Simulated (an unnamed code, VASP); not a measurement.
**One calculation of As, two programs**

File INCAR:

```
ALGO     = Normal         # electronic algorithm
EDIFF    = 1E-6           # SCF threshold, eV
EDIFFG   = -0.04          # ionic threshold
ENCUT    = 600            # plane-wave cutoff, eV
GGA      = PE             # functional
IBRION   = 2              # ionic algorithm
ISIF     = 3              # what is computed and relaxed
ISMEAR   = 0              # smearing method
LASPH    = True           # aspherical terms in the spheres
LCHARG   = False          # write CHGCAR
LREAL    = False          # projectors in reciprocal space
LWAVE    = False          # write WAVECAR
NELM     = 80             # most SCF steps
NSW      = 90             # ionic steps
PREC     = Accurate       # precision mode
SIGMA    = 0.1            # smearing width, eV
```

File KPOINTS:

```
k-points
0
Gamma
  4 4 2
```

Contents of POSCAR:

```
As
1.0
    5.5154737000      0.0000000000      0.0000000000
    0.0000000000      5.5154737000      0.0000000000
    0.0000000000      0.0000000000     11.0309483700
As
8
Direct
    0.2930349400      0.0000000000      0.0000000000
    0.7069650600      0.0000000000      0.0000000000
    0.0000000000      0.2930349400      0.5000000000
    0.0000000000      0.7069650600      0.5000000000
    0.0000000000      0.0000000000      0.3534825000
    0.0000000000      0.0000000000      0.8534825000
    0.0000000000      0.0000000000      0.6465175000
    0.0000000000      0.0000000000      0.1465175000
```

Input for the unnamed code:

```yaml
crystal:
  lattice:
    - [5.5154737, 0.0, 0.0]
    - [0.0, 5.5154737, 0.0]
    - [0.0, 0.0, 11.03094837]
  atoms:
    - { symbol: As, position: [0.29303494, 0.0, 0.0] }
    - { symbol: As, position: [0.70696506, 0.0, 0.0] }
    - { symbol: As, position: [0.0, 0.29303494, 0.5] }
    - { symbol: As, position: [0.0, 0.70696506, 0.5] }
    - { symbol: As, position: [0.0, 0.0, 0.3534825] }
    - { symbol: As, position: [0.0, 0.0, 0.8534825] }
    - { symbol: As, position: [0.0, 0.0, 0.6465175] }
    - { symbol: As, position: [0.0, 0.0, 0.1465175] }
basis:
  ecutwfc: 420
kpoints:
  mp_grid: { grid: [4, 4, 2] }
hamiltonian:
  xc: pbe
scf:
  occupations: { method: gaussian, width: 0.1 }
  lower_state_search: "off"
output:
  forces: true
  stress: true
  eigenvalues: true
relax:
  adjacent_minimum: "off"
  f_tol: 0.04
  max_steps: 70
  cell: { stress_tol: 0.4 }
```

Alike in both runs: task relaxation of cell and atoms; functional PBE; k mesh 4 × 4 × 2; occupations gaussian, width 0.1 eV; no spin polarisation.

|  | VASP | unnamed code |
| --- | --- | --- |
| version | VASP 6.6.1 | unnamed code |
| potentials or method | VASP PAW PBE potentials, release 64 (As) | scalar-relativistic, plane waves, PAW |
| plane-wave cutoff (eV) | 600 | 420 |
| valence electrons in the cell | 40 | 120 |

|  | VASP | unnamed code | unnamed code less VASP |
| --- | --- | --- | --- |
| gap on the k mesh at the Fermi level, each at its own relaxed structure (eV) | none | none | - |
| relaxed volume (Å³/atom) | 49.68 | 49.12 | -0.566 |
| relaxed length of the cell vector where the two differ most in proportion (Å) | 12.731 | 12.680 | -0.0505 |

A gap of «none» marks a metal or a gap that the smearing closes. VASP's potentials hold 40 valence electrons a cell and the unnamed code's 120, so a difference there can come from the potentials and not from the codes.

Noted on VASP's run: the volume moved by over 15 %.

Run times:

- unnamed code: 120 s of wall time on 1 thread of an Arm Neoverse V1, started by `dft run input.yaml --threads 1 --pin off --max-ram 2560MiB --backend cpu --events-out ev --progress --plain --runs-dir out`.

Each time is that of a single run on a shared host, so it is rough. The unnamed code's time covers its whole relaxation, of 7 steps. The unnamed code was a development build. These times show the scale of the cost.
